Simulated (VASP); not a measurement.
Input of a VASP 6.6.1 run:

File INCAR:

```
SYSTEM = MnHg
PREC     = Accurate       ! precision mode
ENCUT    = 520            ! plane-wave cutoff, eV
EDIFF    = 1E-6           ! SCF threshold, eV
ISMEAR   = -1             ! smearing method
SIGMA    = 0.05           ! smearing width, eV
LREAL    = .FALSE.        ! projectors in reciprocal space
LASPH    = .TRUE.         ! aspherical terms in the spheres
NELM     = 150            ! most SCF steps
ALGO     = Normal         ! electronic algorithm
ISIF     = 2              ! what is computed and relaxed
LWAVE    = .FALSE.        ! write WAVECAR
LCHARG   = .FALSE.        ! write CHGCAR
ISPIN    = 2              ! spin polarisation
MAGMOM   = 4 0            ! initial moments
LORBIT   = 11             ! projections on sites
LMAXMIX  = 4              ! l up to which the mixer works
GGA      = PE             ! functional
NBANDS   = 24             ! bands
```

Contents of KPOINTS:

```
regular mesh
0
G
  12 12 12
  0 0 0
```

File POSCAR:

```
MnHg
1.0
    3.1978720606      0.0000000000      0.0000000000
    0.0000000000      3.1978720606      0.0000000000
    0.0000000000      0.0000000000      3.2221867813
Mn Hg
1 1
Direct
    0.5000000000      0.5000000000      0.5000000000
    0.0000000000      0.0000000000      0.0000000000
```

Potentials or basis: VASP PAW PBE potentials, release 64 (Mn_pv, Hg).

The run is started by

```sh
$ cat potpaw_PBE.64/Mn_pv/POTCAR potpaw_PBE.64/Hg/POTCAR > POTCAR
$ mpirun -np 1 vasp_std > vasp.out
```

Question: Predict the site moments.

Answer: Mn +3.61; Hg -0.06 μB.

Question: Predict the net moment.

Answer: 3.67 μB per cell.

Question: What does it give for the pressure?

Answer: 11.1 GPa.

Stress tensor (GPa, compression positive):
```
11.12  0.00  0.00
 0.00 11.12  0.00
 0.00  0.00 10.99
```

Caveat: the cell stands under pressure.

The PBE single point behind this (2 atoms in its input) took 3 min of wall time on one MPI rank of Intel Xeon 8481C. The host was shared with other jobs.
